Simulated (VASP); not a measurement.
# Rb (Im-3m) in VASP: equation of state with r2SCAN

Aim: the equation of state of Rb with r2SCAN.

Everything below comes from runs of VASP 6.6.1. Logs are shortened: lines on timing, memory, paths and dates and some standing lists are left out, and cuts for length are marked.

**1. The cell of the first run**

Symmetry: Im-3m, No. 229, cubic system. The conventional cell has a = 5.605 Å, b = 5.605 Å, c = 5.605 Å, α = 90.00°, β = 90.00°, γ = 90.00°.

**2. Equation of state, r2SCAN**

Input file POSCAR.step1:

```
Rb
1.0
   -2.7157685336      2.7157685336      2.7157685336
    2.7157685336     -2.7157685336      2.7157685336
    2.7157685336      2.7157685336     -2.7157685336
Rb
1
Direct
    0.0000000000      0.0000000000      0.0000000000
```

Input file POSCAR.step2:

```
Rb
1.0
   -2.7452900697      2.7452900697      2.7452900697
    2.7452900697     -2.7452900697      2.7452900697
    2.7452900697      2.7452900697     -2.7452900697
Rb
1
Direct
    0.0000000000      0.0000000000      0.0000000000
```

Input file POSCAR.step3:

```
Rb
1.0
   -2.7741899836      2.7741899836      2.7741899836
    2.7741899836     -2.7741899836      2.7741899836
    2.7741899836      2.7741899836     -2.7741899836
Rb
1
Direct
    0.0000000000      0.0000000000      0.0000000000
```

Input file POSCAR.step4:

```
Rb
1.0
   -2.8025000000      2.8025000000      2.8025000000
    2.8025000000     -2.8025000000      2.8025000000
    2.8025000000      2.8025000000     -2.8025000000
Rb
1
Direct
    0.0000000000      0.0000000000      0.0000000000
```

Input file POSCAR.step5:

```
Rb
1.0
   -2.8302493294      2.8302493294      2.8302493294
    2.8302493294     -2.8302493294      2.8302493294
    2.8302493294      2.8302493294     -2.8302493294
Rb
1
Direct
    0.0000000000      0.0000000000      0.0000000000
```

Input file POSCAR.step6:

```
Rb
1.0
   -2.8574649348      2.8574649348      2.8574649348
    2.8574649348     -2.8574649348      2.8574649348
    2.8574649348      2.8574649348     -2.8574649348
Rb
1
Direct
    0.0000000000      0.0000000000      0.0000000000
```

Input file POSCAR.step7:

```
Rb
1.0
   -2.8841717626      2.8841717626      2.8841717626
    2.8841717626     -2.8841717626      2.8841717626
    2.8841717626      2.8841717626     -2.8841717626
Rb
1
Direct
    0.0000000000      0.0000000000      0.0000000000
```

Input file INCAR:

```
SYSTEM = Rb
ALGO = Normal ; EDIFF = 1E-7
ENCUT = 450 ; GGA_COMPAT = .FALSE.
ISIF = 2 ; ISMEAR = 1
LASPH = .TRUE. ; LCHARG = .FALSE.
LMIXTAU = .TRUE. ; LREAL = .FALSE.
LWAVE = .FALSE. ; METAGGA = R2SCAN
NELM = 120 ; NSW = 0
PREC = Accurate ; SIGMA = 0.1
```

Input file KPOINTS:

```
k-points
0
Gamma
  8 8 8
```

Potentials or basis: VASP PAW PBE potentials, release 64 (Rb_sv_GW).

Started as:

```bash
$ cat potpaw_PBE.64/Rb_sv_GW/POTCAR > POTCAR
$ cp POSCAR.step1 POSCAR
$ mpirun -np 1 vasp_std > vasp.out
$ cp POSCAR.step2 POSCAR
$ mpirun -np 1 vasp_std > vasp.out
$ cp POSCAR.step3 POSCAR
$ mpirun -np 1 vasp_std > vasp.out
$ cp POSCAR.step4 POSCAR
$ mpirun -np 1 vasp_std > vasp.out
$ cp POSCAR.step5 POSCAR
$ mpirun -np 1 vasp_std > vasp.out
$ cp POSCAR.step6 POSCAR
$ mpirun -np 1 vasp_std > vasp.out
$ cp POSCAR.step7 POSCAR
$ mpirun -np 1 vasp_std > vasp.out
```

OUTCAR:

```text
SYSTEM = Rb
   EDIFF = 1E-7
   ENCUT = 450
   ISIF = 2
   ISMEAR = 1
   LASPH = .TRUE.
   LREAL = .FALSE.
   METAGGA = R2SCAN
   NELM = 120
   NSW = 0
   PREC = Accurate

 Found     29 irreducible k-points:

 Following reciprocal coordinates:
            Coordinates               Weight
  0.000000  0.000000  0.000000      1.000000
  0.125000  0.000000  0.000000     12.000000
  0.250000  0.000000  0.000000     12.000000
  0.375000  0.000000  0.000000     12.000000
  0.500000  0.000000  0.000000      6.000000
  0.125000  0.125000  0.000000     24.000000
   k-points           NKPTS =     29   k-points in BZ     NKDIM =     29   number of bands    NBANDS=      8
   number of dos      NEDOS =    301   number of ions     NIONS =      1
   total plane-waves  NPLWV =  46656
   dimension x,y,z NGX =    36 NGY =   36 NGZ =   36
   dimension x,y,z NGXF=    72 NGYF=   72 NGZF=   72
   ions per type =               1
   NGX,Y,Z   is equivalent  to a cutoff of  11.98, 11.98, 11.98 a.u.
   NGXF,Y,Z  is equivalent  to a cutoff of  23.96, 23.96, 23.96 a.u.
 SYSTEM =  Rb
   PREC   = accura    normal or accurate (medium, high low for compatibility)
   ISTART =      0    job   : 0-new  1-cont  2-samecut
   ICHARG =      2    charge: 1-file 2-atom 10-const
   ISPIN  =      1    spin polarized calculation?
   LNONCOLLINEAR =      F non collinear calculations
   LSORBIT =      F    spin-orbit coupling
   LASPH  =      T    aspherical Exc in radial PAW
   ENCUT  =  450.0 eV  33.07 Ry    5.75 a.u.   8.64  8.64  8.64*2*pi/ulx,y,z
   NELM   =    120;   NELMIN=  2; NELMDL=  0     # of ELM steps
   EDIFF  = 0.1E-06   stopping-criterion for ELM
   LREAL  =      F    real-space projection
   EDIFFG = 0.1E-05   stopping-criterion for IOM
   NSW    =      0    number of steps for IOM
   IBRION =     -1    ionic relax: 0-MD 1-quasi-New 2-CG
   NFREE  =      0    steps in history (QN), initial steepest desc. (CG)
   ISIF   =      2    stress and relaxation
   ISYM   =      2    0-nonsym 1-usesym 2-fastsym
   POTIM  = 0.5000    time-step for ionic-motion
   TEBEG  =    0.0;   TEEND  =   0.0 temperature during run

   SCALEE = 1.0000    scale energy and forces
   PSTRESS=    0.0 pullay stress
   NELECT =       9.0000    total number of electrons
   NUPDOWN=      -1.0000    fix difference up-down
   EMIN   =  10.00;   EMAX   =-10.00  energy-range for DOS
   EFERMI =   0.00;   METHOD = LEGACY
   ISMEAR =     1;   SIGMA  =   0.10  broadening in eV -4-tet -1-fermi 0-gaus
   EFERMI_NEDOS =   21; number of points for ismear=-14 and -15
   IALGO  =     38    algorithm
   IMIX   =      4    mixing-type and parameters
     AMIX     =   0.40;   BMIX     =  1.00
     AMIX_MAG =   1.60;   BMIX_MAG =  1.00
  volume/ion in A,a.u.               =      95.97       647.62
  Fermi-wavevector in a.u.,A,eV,Ry     =   0.743786  1.405551  7.526979  0.553217
  Thomas-Fermi vector in A             =   1.838984
   LORBIT       =      0    0 simple, 1 ext, 2 COOP (PROOUT), +10 PAW based schemes
   METAGGA = R2SCAN    functional components
   LHFCALC =     F    Hartree Fock is set to
   AEXX    =    0.0000 exact exchange contribution
   IVDW    =     0    specifies the selected vdW correction
   LEPSILON=     F    determine dielectric tensor
   LRPA    =     F    only Hartree local field effects (RPA)

   CSHIFT  =0.1000    complex shift for real part using Kramers Kronig

   OMEGAMAX=  -1.0    maximum frequency
 non-spin polarized calculation
 Methfessel and Paxton  Order N= 1 SIGMA  =   0.10
  energy-cutoff  :      450.00
  volume of cell :       95.97
 maximum number of plane-waves:      2112
   NGX = 17   NGY = 17   NGZ = 17

 number of electron       9.0000001 magnetization

 Free energy of the ion-electron system (eV)
  ---------------------------------------------------
  ext. energy  EPLUGINS =         0.00000000
  ---------------------------------------------------
  free energy    TOTEN  =       -16.15308777 eV

  energy without entropy =      -16.15202302  energy(sigma->0) =      -16.15273285

 E-fermi :   0.5243     XC(G=0):  -5.5959

 val. band max:        0.4518805649   @ k =   0.2500   0.2500   0.0000
 cond. band min:       0.5785265318   @ k =  -0.3750   0.3750   0.2500
 fundamental gap:      0.1266459669
 Fermi energy:         0.5242797727

 k-point     1 :       0.0000    0.0000    0.0000
  band No.  band energies     occupation
      1     -29.6765      2.00000
      2     -13.1475      2.00000
      3     -13.1475      2.00000
      4     -13.1475      2.00000
      5      -1.5513      2.00000
      6       4.5425      0.00000
      7       4.5425      0.00000
      8       4.5425      0.00000

 k-point     2 :       0.1250    0.0000    0.0000
  band No.  band energies     occupation
      1     -29.6759      2.00000
      2     -13.1597      2.00000
      3     -13.1515      2.00000
      4     -13.1475      2.00000
      5      -1.3650      2.00000
      6       4.1550      0.00000
      7       4.2706      0.00000
      8       4.7088      0.00000

 k-point     3 :       0.2500    0.0000    0.0000
  band No.  band energies     occupation
      1     -29.6747      2.00000
      2     -13.1888      2.00000
      3     -13.1609      2.00000
      4     -13.1476      2.00000
      5      -0.8293      2.00000
      6       3.1331      0.00000
      7       3.8026      0.00000
      8       5.1965      0.00000

 k-point     4 :       0.3750    0.0000    0.0000
  band No.  band energies     occupation
      1     -29.6735      2.00000
      2     -13.2173      2.00000
      3     -13.1704      2.00000
      4     -13.1476      2.00000
      5      -0.0140      2.00000
      6       2.0669     -0.00000
      7       3.4603      0.00000
      8       5.3075      0.00000

 k-point     5 :       0.5000    0.0000    0.0000
  band No.  band energies     occupation
      1     -29.6730      2.00000
      2     -13.2291      2.00000
      3     -13.1743      2.00000
      4     -13.1476      2.00000
      5       0.8365     -0.00009
      6       1.1565     -0.00000
      7       3.3396      0.00000
      8       5.1649      0.00000

 k-point     6 :       0.1250    0.1250    0.0000
  band No.  band energies     occupation
      1     -29.6751      2.00000
      2     -13.1796      2.00000
      3     -13.1560      2.00000
      4     -13.1504      2.00000
      5      -1.0036      2.00000
      6       3.5462      0.00000
      7       3.7873      0.00000
      8       4.9978      0.00000

 [... further k-points ...]
[... 5 lines left out ...]
  --------------------------------------------------------------------------------------
  -------------------------------------------------------------------------------------
  Total       -0.0293262     -0.0293262     -0.0293262      0.0000000      0.0000000      0.0000000
  in kB       -0.4896026     -0.4896026     -0.4896026      0.0000000      0.0000000      0.0000000
  external PRESSURE =      -0.4896026 kB  Pullay stress =       0.0000000 kB

 VOLUME and BASIS-vectors are now :
 -----------------------------------------------------------------------------
  energy-cutoff  :      450.00
  volume of cell :       95.97
      direct lattice vectors                 reciprocal lattice vectors
    -2.884171763  2.884171763  2.884171763     0.000000000  0.173359994  0.173359994
     2.884171763 -2.884171763  2.884171763     0.173359994  0.000000000  0.173359994
     2.884171763  2.884171763 -2.884171763     0.173359994  0.173359994  0.000000000

 POSITION                                       TOTAL-FORCE (eV/Angst)
 -----------------------------------------------------------------------------------
      0.00000      0.00000      0.00000        -0.000000      0.000000      0.000000
 -----------------------------------------------------------------------------------
    total drift:                               -0.000000     -0.000000      0.000000

  FREE ENERGIE OF THE ION-ELECTRON SYSTEM (eV)
  ---------------------------------------------------
  free  energy   TOTEN  =       -16.1530877694 eV

  energy  without entropy=      -16.1520230185  energy(sigma->0) =      -16.15273285
```

OUTCAR.step1:

```text
SYSTEM = Rb
   EDIFF = 1E-7
   ENCUT = 450
   ISIF = 2
   ISMEAR = 1
   LASPH = .TRUE.
[... 184 lines left out ...]
 -----------------------------------------------------------------------------------
      0.00000      0.00000      0.00000        -0.000000     -0.000000      0.000000
 -----------------------------------------------------------------------------------
    total drift:                                0.000000     -0.000000      0.000000

  FREE ENERGIE OF THE ION-ELECTRON SYSTEM (eV)
  ---------------------------------------------------
  free  energy   TOTEN  =       -16.1272814554 eV

  energy  without entropy=      -16.1258967145  energy(sigma->0) =      -16.12681988
```

OUTCAR.step2:

```text
SYSTEM = Rb
   EDIFF = 1E-7
   ENCUT = 450
   ISIF = 2
   ISMEAR = 1
   LASPH = .TRUE.
[... 184 lines left out ...]
 -----------------------------------------------------------------------------------
      0.00000      0.00000      0.00000        -0.000000     -0.000000      0.000000
 -----------------------------------------------------------------------------------
    total drift:                                0.000000     -0.000000      0.000000

  FREE ENERGIE OF THE ION-ELECTRON SYSTEM (eV)
  ---------------------------------------------------
  free  energy   TOTEN  =       -16.1364264102 eV

  energy  without entropy=      -16.1351378135  energy(sigma->0) =      -16.13599688
```

It took 22 min on 1 thread of AMD EPYC 7R13 (Zen 3), shared host; peak memory 0.2 GiB.

Results:

```yaml
Equilibrium_volume: 95.16 Å³/atom
Bulk_modulus: 2.7 GPa
Pressure_derivative_of_the_bulk_modulus: 3.8
```

Energy against volume, from the lowest point:
```csv
volume (Å³/atom),energy (meV/atom)
80.120,25.81
82.761,16.66
85.402,9.79
88.043,4.94
90.685,1.83
93.326,0.26
95.967,0.00
```

Caveat: the PAW data sets were made with another functional, which shifts forces and pressure a little. Zero-point motion and thermal expansion aren't in these numbers.
